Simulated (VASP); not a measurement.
# GaP (gw) (R3m) in VASP: further runs

The runs below take GaP (gw) through single point, with PBEsol.

Program: VASP 6.6.1. These are calculated values, not measurements. Logs are shortened: lines on timing, memory, paths and dates and some standing lists are left out, and cuts for length are marked.

**1. The cell of the first run**

The structure is trigonal, space group R3m (No. 160). Conventional cell: a = 3.832 Å, b = 3.832 Å, c = 9.608 Å, α = 90.00°, β = 90.00°, γ = 120.00°. Within 3.1 Å of Ga (site symmetry 3m) lie 4 P at 2.36 to 2.38 Å. P (site symmetry 3m) has 4 Ga at 2.36 to 2.38 Å within 3.1 Å.

**2. Single point, PBEsol**

Contents of INCAR:

```
PREC = Accurate
ENCUT = 500
EDIFF = 1E-6
ISMEAR = 0
SIGMA = 0.01
LREAL = F
LASPH = T
NELM = 120
ALGO = Normal
ISIF = 2
LWAVE = F
LCHARG = F
GGA = PS
NBANDS = 16
GGA_COMPAT = F
```

Contents of KPOINTS:

```
regular mesh
0
Gamma
  6 6 6
```

Contents of POSCAR:

```
GaP
1.0
    0.0426270043      2.7522958510      2.7522958510
    2.7522958510      0.0426270043      2.7522958510
    2.7522958510      2.7522958510      0.0426270043
Ga P
1 1
Direct
    0.0009967346      0.0009967346      0.0009967346
    0.2490032654      0.2490032654      0.2490032654
```

Potentials or basis: VASP PAW PBE potentials, release 64 (Ga_d, P).

Started as:

```bash
> cat potpaw_PBE.64/Ga_d/POTCAR potpaw_PBE.64/P/POTCAR > POTCAR
> mpirun -np 1 vasp_std > vasp.out
```

OUTCAR:

```text
PREC = Accurate
   ENCUT = 500
   EDIFF = 1E-6
   ISMEAR = 0
   LREAL = F
   LASPH = T
   NELM = 120
   ISIF = 2
   GGA = PS

 ion  position               nearest neighbor table
   1  0.001  0.001  0.001-   2 2.36   2 2.36   2 2.36   2 2.38
   2  0.249  0.249  0.249-   1 2.36   1 2.36   1 2.36   1 2.38

  LATTYP: Found a trigonal (rhomboedric) cell.
 ALAT       =     3.8925675286
 COS(alpha) =     0.5154259807

  Lattice vectors:

 A1 = (   0.0426270043,   2.7522958510,   2.7522958510)
 A2 = (   2.7522958510,   0.0426270043,   2.7522958510)
 A3 = (   2.7522958510,   2.7522958510,   0.0426270043)

Analysis of symmetry for initial positions (statically):
=====================================================================
 Subroutine PRICEL returns:
 Original cell was already a primitive cell.

 Routine SETGRP: Setting up the symmetry group for a
 trigonal (rhombohedral) supercell.

 Subroutine GETGRP returns: Found  6 space group operations
 (whereof  6 operations were pure point group operations)
 out of a pool of 12 trial point group operations.

The static configuration has the point symmetry C_3v.

Analysis of symmetry for dynamics (positions and initial velocities):
=====================================================================
 Subroutine PRICEL returns:
 Original cell was already a primitive cell.

 Routine SETGRP: Setting up the symmetry group for a
 trigonal (rhombohedral) supercell.

 Subroutine GETGRP returns: Found  6 space group operations
 (whereof  6 operations were pure point group operations)
 out of a pool of 12 trial point group operations.

The dynamic configuration has the point symmetry C_3v.

 Subroutine INISYM returns: Found  6 space group operations
 (whereof  6 operations are pure point group operations),
 and found     1 'primitive' translations

----------------------------------------------------------------------------------------

                                     Primitive cell

  volume of cell :      40.7294

  direct lattice vectors                    reciprocal lattice vectors
     0.042627004  2.752295851  2.752295851    -0.185942351  0.183106435  0.183106435
     2.752295851  0.042627004  2.752295851     0.183106435 -0.185942351  0.183106435
     2.752295851  2.752295851  0.042627004     0.183106435  0.183106435 -0.185942351

  length of vectors
     3.892567529  3.892567529  3.892567529     0.318795375  0.318795375  0.318795375

  position of ions in fractional coordinates (direct lattice)
     0.000996735  0.000996735  0.000996735
     0.249003265  0.249003265  0.249003265

  ion indices of the primitive-cell ions
   primitive index   ion index
                 1           1
                 2           2

----------------------------------------------------------------------------------------

 KPOINTS: regular mesh

Automatic generation of k-mesh.
 Grid dimensions read from file:
 generate k-points for:    6    6    6

 Generating k-lattice:

  Cartesian coordinates                     Fractional coordinates (reciprocal lattice)
    -0.030990392  0.030517739  0.030517739     0.166666667  0.000000000  0.000000000
     0.030517739 -0.030990392  0.030517739     0.000000000  0.166666667  0.000000000
     0.030517739  0.030517739 -0.030990392     0.000000000  0.000000000  0.166666667

  Length of vectors
     0.053132563  0.053132563  0.053132563

  Shift w.r.t. Gamma in fractional coordinates (k-lattice)
     0.000000000  0.000000000  0.000000000

 Subroutine IBZKPT returns following result:
 ===========================================

 Found     32 irreducible k-points:

 Following reciprocal coordinates:
            Coordinates               Weight
  0.000000  0.000000  0.000000      1.000000
  0.166667  0.000000  0.000000      6.000000
  0.333333  0.000000  0.000000      6.000000
  0.500000  0.000000  0.000000      3.000000
  0.166667  0.166667 -0.000000      6.000000
  0.333333  0.166667  0.000000     12.000000
[... 16 lines left out ...]
  0.500000  0.500000  0.166667      6.000000
 -0.333333  0.500000  0.166667     12.000000
 [... further k-points ...]
   k-points           NKPTS =     32   k-points in BZ     NKDIM =     32   number of bands    NBANDS=     16
   number of dos      NEDOS =    301   number of ions     NIONS =      2
   total plane-waves  NPLWV =  21952
   dimension x,y,z NGX =    28 NGY =   28 NGZ =   28
   dimension x,y,z NGXF=    56 NGYF=   56 NGZF=   56
   ions per type =               1   1
   NGX,Y,Z   is equivalent  to a cutoff of  11.96, 11.96, 11.96 a.u.
   NGXF,Y,Z  is equivalent  to a cutoff of  23.92, 23.92, 23.92 a.u.
 SYSTEM =  unknown system
   PREC   = accura    normal or accurate (medium, high low for compatibility)
   ISTART =      0    job   : 0-new  1-cont  2-samecut
   ICHARG =      2    charge: 1-file 2-atom 10-const
   ISPIN  =      1    spin polarized calculation?
   LNONCOLLINEAR =      F non collinear calculations
   LSORBIT =      F    spin-orbit coupling
   LASPH  =      T    aspherical Exc in radial PAW
   ENCUT  =  500.0 eV  36.75 Ry    6.06 a.u.   7.10  7.10  7.10*2*pi/ulx,y,z
   NELM   =    120;   NELMIN=  2; NELMDL= -5     # of ELM steps
   EDIFF  = 0.1E-05   stopping-criterion for ELM
   LREAL  =      F    real-space projection
   EDIFFG = 0.1E-04   stopping-criterion for IOM
   NSW    =      0    number of steps for IOM
   IBRION =     -1    ionic relax: 0-MD 1-quasi-New 2-CG
   NFREE  =      0    steps in history (QN), initial steepest desc. (CG)
   ISIF   =      2    stress and relaxation
   ISYM   =      2    0-nonsym 1-usesym 2-fastsym
   POTIM  = 0.5000    time-step for ionic-motion
   TEBEG  =    0.0;   TEEND  =   0.0 temperature during run
   PSTRESS=    0.0 pullay stress
   NELECT =      18.0000    total number of electrons
   NUPDOWN=      -1.0000    fix difference up-down
   EMIN   =  10.00;   EMAX   =-10.00  energy-range for DOS
   EFERMI =   0.00;   METHOD = LEGACY
   ISMEAR =     0;   SIGMA  =   0.01  broadening in eV -4-tet -1-fermi 0-gaus
   EFERMI_NEDOS =   21; number of points for ismear=-14 and -15
   IALGO  =     38    algorithm
   IMIX   =      4    mixing-type and parameters
     AMIX     =   0.40;   BMIX     =  1.00
     AMIX_MAG =   1.60;   BMIX_MAG =  1.00
  volume/ion in A,a.u.               =      20.36       137.43
  Fermi-wavevector in a.u.,A,eV,Ry     =   1.246990  2.356470 21.156854  1.554985
  Thomas-Fermi vector in A             =   2.381143
   LORBIT       =      0    0 simple, 1 ext, 2 COOP (PROOUT), +10 PAW based schemes
   GGA     = PS    functional components
   LHFCALC =     F    Hartree Fock is set to
   AEXX    =    0.0000 exact exchange contribution
   IVDW    =     0    specifies the selected vdW correction
   LEPSILON=     F    determine dielectric tensor
   LRPA    =     F    only Hartree local field effects (RPA)
 non-spin polarized calculation
 Gauss-broadening in eV      SIGMA  =   0.01
  energy-cutoff  :      500.00
  volume of cell :       40.73
 maximum number of plane-waves:      1041
   NGX = 15   NGY = 15   NGZ = 15

 number of electron      18.0000009 magnetization

 Free energy of the ion-electron system (eV)
  ---------------------------------------------------
  ext. energy  EPLUGINS =         0.00000000
  ---------------------------------------------------
  free energy    TOTEN  =        -9.89817306 eV

  energy without entropy =       -9.89817306  energy(sigma->0) =       -9.89817306

 E-fermi :   4.6409     XC(G=0):  -9.9915

 val. band max:        4.5745481414   @ k =   0.0000   0.0000   0.0000
 cond. band min:       5.9769156241   @ k =   0.5000   0.5000  -0.0000
 fundamental gap:      1.4023674827
 Fermi energy:         4.6408632192

 k-point     1 :       0.0000    0.0000    0.0000
  band No.  band energies     occupation
      1     -10.0254      2.00000
      2     -10.0254      2.00000
      3     -10.0242      2.00000
      4      -9.9265      2.00000
      5      -9.9265      2.00000
      6      -7.9656      2.00000
[... 8 lines left out ...]
     15      14.2760      0.00000
     16      14.2760      0.00000

 k-point     2 :       0.1667    0.0000    0.0000
  band No.  band energies     occupation
      1     -10.0485      2.00000
      2     -10.0174      2.00000
      3     -10.0163      2.00000
      4      -9.9268      2.00000
      5      -9.9260      2.00000
      6      -7.6051      2.00000
[... 8 lines left out ...]
     15      13.4643      0.00000
     16      14.3470      0.00000

 k-point     3 :       0.3333    0.0000    0.0000
  band No.  band energies     occupation
      1     -10.0892      2.00000
      2     -10.0048      2.00000
      3     -10.0036      2.00000
      4      -9.9241      2.00000
      5      -9.9215      2.00000
      6      -6.6426      2.00000
[... 8 lines left out ...]
     15      14.0616      0.00000
     16      14.2510      0.00000

 k-point     4 :       0.5000    0.0000    0.0000
  band No.  band energies     occupation
      1     -10.1077      2.00000
      2     -10.0005      2.00000
      3      -9.9993      2.00000
      4      -9.9205      2.00000
      5      -9.9171      2.00000
      6      -5.8585      2.00000
[... 8 lines left out ...]
     15      15.9405      0.00000
     16      16.3902      0.00000
[... 324 lines left out ...]
 k-point    22 :      -0.1667    0.3333    0.1667
  band No.  band energies     occupation
      1     -10.1117      2.00000
      2      -9.9910      2.00000
      3      -9.9795      2.00000
      4      -9.9408      2.00000
      5      -9.9152      2.00000
      6      -5.8547      2.00000
[... 8 lines left out ...]
     15      16.3630      0.00000
     16      17.8570      0.00000

 k-point    23 :       0.5000    0.5000    0.1667
  band No.  band energies     occupation
      1     -10.1264      2.00000
      2      -9.9736      2.00000
      3      -9.9708      2.00000
      4      -9.9513      2.00000
      5      -9.9105      2.00000
      6      -5.3710      2.00000
[... 8 lines left out ...]
     15      16.2603      0.00000
     16      17.5419      0.00000

 k-point    24 :      -0.3333    0.5000    0.1667
  band No.  band energies     occupation
      1     -10.1269      2.00000
      2      -9.9802      2.00000
      3      -9.9654      2.00000
      4      -9.9470      2.00000
      5      -9.9134      2.00000
      6      -4.9204      2.00000
[... 8 lines left out ...]
     15      16.3447      0.00000
     16      18.0630      0.00000

 [... further k-points ...]
[... 5 lines left out ...]
  --------------------------------------------------------------------------------------
  -------------------------------------------------------------------------------------
  Total       -0.2808258     -0.2808258     -0.2808258     -0.2656556     -0.2656556     -0.2656556
  in kB      -11.0468853    -11.0468853    -11.0468853    -10.4501316    -10.4501316    -10.4501316
  external PRESSURE =     -11.0468853 kB  Pullay stress =       0.0000000 kB

 VOLUME and BASIS-vectors are now :
 -----------------------------------------------------------------------------
  energy-cutoff  :      500.00
  volume of cell :       40.73
      direct lattice vectors                 reciprocal lattice vectors
     0.042627004  2.752295851  2.752295851    -0.185942351  0.183106435  0.183106435
     2.752295851  0.042627004  2.752295851     0.183106435 -0.185942351  0.183106435
     2.752295851  2.752295851  0.042627004     0.183106435  0.183106435 -0.185942351

 POSITION                                       TOTAL-FORCE (eV/Angst)
 -----------------------------------------------------------------------------------
      0.00553      0.00553      0.00553        -0.001336     -0.001336     -0.001336
      1.38128      1.38128      1.38128         0.001336      0.001336      0.001336
 -----------------------------------------------------------------------------------
    total drift:                                0.000090      0.000090      0.000089

  FREE ENERGIE OF THE ION-ELECTRON SYSTEM (eV)
  ---------------------------------------------------
  free  energy   TOTEN  =        -9.8981730650 eV

  energy  without entropy=       -9.8981730650  energy(sigma->0) =       -9.89817306
```

It took 22 s on 1 thread of Intel Xeon 8259CL, shared host; peak memory 0.16 GiB.

Results:

```yaml
Free_energy: -9.8982 eV
Pressure: -1.1 GPa
Band_gap_on_the_k_mesh: 1.40 eV, indirect (least direct gap 1.61 eV)
```

Forces in eV/Å, atoms in the order of the input:
```
Ga  -0.001 -0.001 -0.001
P    0.001  0.001  0.001
```

Stress tensor (GPa, compression positive):
```
-1.10 -1.05 -1.05
-1.05 -1.10 -1.05
-1.05 -1.05 -1.10
```

Levels at points of the mesh, in eV from the valence-band top:
```
           k point  band 7  band 8  band 9  band 10  band 11  band 12
(0.00, 0.00, 0.00)   -0.18    0.00    0.00     1.61     3.62     3.86
(0.50, 0.00, 0.00)   -6.71   -1.27   -1.17     1.42     4.50     4.61
(0.50, 0.50, 0.00)   -6.84   -2.84   -2.66     1.40     1.72    10.38
(0.50, 0.50, 0.50)   -6.77   -1.07   -1.07     1.73     4.70     4.70
```

Caveat: the PAW data sets were made with another functional, which shifts forces and pressure a little.

**3. Single point, PBEsol**

Contents of INCAR:

```
SYSTEM = GaP
ALGO = Normal ; EDIFF = 1E-6
ENCUT = 500 ; GGA = PS
GGA_COMPAT = .FALSE. ; ISIF = 2
ISMEAR = 0 ; LASPH = .TRUE.
LCHARG = .FALSE. ; LREAL = .FALSE.
LWAVE = .FALSE. ; NBANDS = 16
NELM = 120 ; PREC = Accurate
SIGMA = 0.01
```

Contents of KPOINTS:

```
k-points
0
G
  6 6 6
  0 0 0
```

POSCAR is that of step 2.

Potentials or basis: VASP PAW PBE potentials, release 64 (Ga_d, P).

Started as:

```bash
> cat potpaw_PBE.64/Ga_d/POTCAR potpaw_PBE.64/P/POTCAR > POTCAR
> mpirun -np 1 vasp_std > vasp.out
```

It took 24 s on 1 thread of Intel Xeon 8259CL, shared host; peak memory 0.16 GiB.

The run converged. Its results:

```
Free energy            : -9.8982 eV
Pressure               : -1.1 GPa
Band gap on the k mesh : 1.40 eV, indirect (least direct gap 1.61 eV)
```

Forces in eV/Å, atoms in the order of the input:
```
Ga  -0.001 -0.001 -0.001
P    0.001  0.001  0.001
```

Stress tensor (GPa, compression positive):
```
-1.10 -1.05 -1.05
-1.05 -1.10 -1.05
-1.05 -1.05 -1.10
```

Levels at points of the mesh, in eV from the valence-band top:
| k point | band 5 | band 6 | band 7 | band 8 | band 9 | band 10 | band 11 | band 12 | band 13 | band 14 |
| --- | --- | --- | --- | --- | --- | --- | --- | --- | --- | --- |
| (0.00, 0.00, 0.00) | -14.50 | -12.54 | -0.18 | 0.00 | 0.00 | 1.61 | 3.62 | 3.86 | 3.86 | 8.48 |
| (0.50, 0.00, 0.00) | -14.49 | -10.43 | -6.71 | -1.27 | -1.17 | 1.42 | 4.50 | 4.61 | 7.97 | 10.64 |
| (0.50, 0.50, 0.00) | -14.48 | -9.56 | -6.84 | -2.84 | -2.66 | 1.40 | 1.72 | 10.38 | 10.39 | 11.04 |
| (0.50, 0.50, 0.50) | -14.49 | -10.57 | -6.77 | -1.07 | -1.07 | 1.73 | 4.70 | 4.70 | 8.11 | 10.52 |

Caveat: the PAW data sets were made with another functional, which shifts forces and pressure a little.
